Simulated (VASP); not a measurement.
Wanted: the native input for a VASP 6.6.1 run.

| Property | Result |
| --- | --- |
| Task | single point |
| Functional | PBE |
| Potentials or basis | VASP PAW PBE potentials, release 64 (Bi_d, Se) |
| Cutoff | 520 eV |
| k mesh | 6 × 6 × 4 |
| Occupations | gaussian, width 0.1 eV |
| Spin | no spin polarisation |
| Dipole correction | no |
| Further INCAR settings | ALGO = Normal; EDIFF = 1e-06; NBANDS = 50 |

The structure of BiSe4 lies in POSCAR:

```
BiSe4
1.0
    6.0296850468      0.0000000000      0.0000000000
    0.0000000000      6.0296850468      0.0000000000
    0.0000000000      0.0000000000      7.8203400050
Bi Se
2 8
Direct
    0.0000000000      0.0000000000      0.7500000000
    0.0000000000      0.0000000000      0.2500000000
    0.1471717168      0.6302595352      0.5000000000
    0.6302595352      0.8528282832      0.5000000000
    0.1471717168      0.3697404648      0.0000000000
    0.6302595352      0.1471717168      0.0000000000
    0.8528282832      0.3697404648      0.5000000000
    0.3697404648      0.8528282832      0.0000000000
    0.8528282832      0.6302595352      0.0000000000
    0.3697404648      0.1471717168      0.5000000000
```

One way to write it, as run:

INCAR

```
ALGO = Normal
EDIFF = 1E-6
ENCUT = 520
GGA = PE
ISIF = 2
ISMEAR = 0
LASPH = True
LCHARG = True
LELF = True
LREAL = False
LVHAR = True
LWAVE = False
NBANDS = 50
NELM = 80
PREC = Accurate
SIGMA = 0.1
```

KPOINTS

```
k-points
0
Gamma
  6 6 4
```

Potentials or basis: VASP PAW PBE potentials, release 64 (Bi_d, Se).

Command:

```bash
$ cat potpaw_PBE.64/Bi_d/POTCAR potpaw_PBE.64/Se/POTCAR > POTCAR
$ mpirun -np 1 vasp_std > vasp.out
```

Results of the run:

| Quantity | Value |
| --- | --- |
| Pressure | 0.0 GPa |
| Largest force | 0.021 eV/Å |
| Band gap on the k mesh | zero (bands 39 and 40 overlap by 1.72 eV) |

Caveat: spin-orbit coupling is left out, which moves the levels of the heavy elements.

It took 15 min on 1 thread of Intel Xeon 8259CL (shared host), peak memory 0.56 GiB.
